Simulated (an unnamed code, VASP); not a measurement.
## Two plane-wave programs on GaN

```
Ga N
1.0
     0.00000    2.29954    2.29954
     2.24894    0.05060    2.24894
     2.24894    2.24894    0.05060
Ga N
1 1
Direct
  0.00000 0.00000 0.00000
  0.75000 0.75000 0.75000
```

Change from the starting cell: strain +0.0450 x Voigt [0, 0, 0, 1, 0, 0], atoms carried along.

Alike in both runs: task single point; functional r2SCAN; k mesh 10 × 10 × 10; occupations gaussian, width 0.05 eV; no spin polarisation.

|  | VASP | unnamed code |
| --- | --- | --- |
| version | VASP 6.6.1 | unnamed code |
| potentials or method | VASP PAW PBE potentials, release 64 (Ga_d, N_h) | scalar-relativistic, plane waves, PAW |
| plane-wave cutoff (eV) | 1460 | 500 |
| valence electrons in the cell | 18 | 18 |

|  | VASP | unnamed code | unnamed code less VASP |
| --- | --- | --- | --- |
| gap on the k mesh at the Fermi level (eV) | 2.03 | 2.04 | +0.012 |
| least direct gap on the mesh (eV) | 2.03 | 2.04 | +0.012 |
| pressure (GPa) | 1.5 | 0.5 | -0.99 |
| traceless stress, the component that is largest in VASP (GPa) | -9.15 | -9.04 | +0.111 |
| rms of the force components (eV/Å) | 0.230 | 0.220 | -0.0098 |

VASP's potentials were made for PBE, not for r2SCAN. Atom by atom the forces differ by 0.010 eV/Å (rms over components).

Cost of the runs:

- unnamed code: 13 s of wall time on 1 thread of an Intel Xeon Platinum 8259CL (Skylake/Cascade Lake), started by `dft run input.yaml --threads 1 --pin off --max-ram 2560MiB --backend cpu --events-out ev --progress --plain --runs-dir out`.

Each run was timed once on a host shared with other jobs, which can slow it. A run may also have computed things that aren't shown. The unnamed code was a development build. These times show the scale of the cost.
